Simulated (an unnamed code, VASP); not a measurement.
Two plane-wave programs on GaCuSe2

File POSCAR:

```
GaCuSe2
1.0
   -2.8095500000      2.8095500000      5.5130000000
    2.8095500000     -2.8095500000      5.5130000000
    2.8095500000      2.8095500000     -5.5130000000
Ga Cu Se
2 2 4
Direct
    0.5000000000      0.5000000000      0.0000000000
    0.2500000000      0.7500000000      0.5000000000
    0.0000000000      0.0000000000      0.0000000000
    0.7500000000      0.2500000000      0.5000000000
    0.3750000000      0.3756200000      0.5006200000
    0.6243800000      0.1250000000      0.9993800000
    0.8750000000      0.8743800000      0.4993800000
    0.1256200000      0.6250000000      0.0006200000
```

File INCAR.step1:

```
SYSTEM = GaCuSe2
ALGO = Normal
EDIFF = 1E-5
ENCUT = 660
GGA = PE
GGA_COMPAT = .False.
ISMEAR = 0
LASPH = .True.
LCHARG = .False.
LREAL = .False.
LWAVE = .True.
NBANDS = 46
NELM = 120
PREC = Accurate
SIGMA = 0.1
```

Contents of INCAR.step2:

```
SYSTEM = GaCuSe2
ALGO = Normal
EDIFF = 1E-6
ENCUT = 660
GGA_COMPAT = .False.
ISIF = 2
ISMEAR = 0
ISTART = 1
LASPH = .True.
LCHARG = .False.
LMIXTAU = .True.
LREAL = .False.
LWAVE = .False.
METAGGA = R2SCAN
NBANDS = 46
NELM = 120
PREC = Accurate
SIGMA = 0.1
```

File KPOINTS:

```
k-points
0
Gamma
  4 4 4
  0 0 0
```

Input for the unnamed code:

```yaml
crystal:
  lattice:
    - [-2.80955, 2.80955, 5.513]
    - [2.80955, -2.80955, 5.513]
    - [2.80955, 2.80955, -5.513]
  atoms:
    - { symbol: Ga, position: [0.5, 0.5, 0.0] }
    - { symbol: Ga, position: [0.25, 0.75, 0.5] }
    - { symbol: Cu, position: [0.0, 0.0, 0.0] }
    - { symbol: Cu, position: [0.75, 0.25, 0.5] }
    - { symbol: Se, position: [0.375, 0.37562, 0.50062] }
    - { symbol: Se, position: [0.62438, 0.125, 0.99938] }
    - { symbol: Se, position: [0.875, 0.87438, 0.49938] }
    - { symbol: Se, position: [0.12562, 0.625, 0.00062] }
basis:
  ecutwfc: 500
kpoints:
  mp_grid: { grid: [4, 4, 4] }
hamiltonian:
  xc: r2scan
  pseudopotentials: { kind: paw, paw: { folder: soft_1 } }
scf:
  occupations: { method: gaussian, width: 0.1 }
output:
  forces: true
  stress: true
  eigenvalues: true
```

Alike in both runs: task single point; functional r2SCAN; k mesh 4 × 4 × 4; occupations gaussian, width 0.1 eV; no spin polarisation.

|  | VASP | unnamed code |
| --- | --- | --- |
| version | VASP 6.6.1 | unnamed code |
| potentials or method | VASP PAW PBE potentials, release 64 (Ga_d, Cu, Se) | scalar-relativistic, plane waves, PAW |
| plane-wave cutoff (eV) | 660 | 500 |
| valence electrons in the cell | 72 | 128 |

The unnamed code gave:

```
gap on the k mesh at the Fermi level (eV)                     : 0.63
least direct gap on the mesh (eV)                             : 0.63
pressure (GPa)                                                : 0.3
traceless stress, the component that is largest in VASP (GPa) : 0.12
rms of the force components (eV/Å)                            : 0.090
```

Q: What did VASP give for the same quantities?

A: gap on the k mesh at the Fermi level (eV): 0.63; least direct gap on the mesh (eV): 0.63; pressure (GPa): 0.4; traceless stress, the component that is largest in VASP (GPa): 0.11; rms of the force components (eV/Å): 0.091.

VASP's potentials were made for PBE, not for r2SCAN. Atom by atom the forces differ by 0.001 eV/Å (rms over components). With one functional, cell and mesh, what is left measures potentials, basis and numerics. VASP's potentials hold 72 valence electrons a cell and the unnamed code's 128, so a difference there can come from the potentials and not from the codes.

Cost of the runs:

- unnamed code: 12 s of wall time on 4 threads of an Arm Neoverse V2, started by `dft run input.yaml --threads 4 --pin off --max-ram 10240MiB --backend cpu --events-out ev --progress --plain --runs-dir out`.

Each run was timed once on a host shared with other jobs, which can slow it. A run may also have computed things that aren't shown. The unnamed code was a development build.
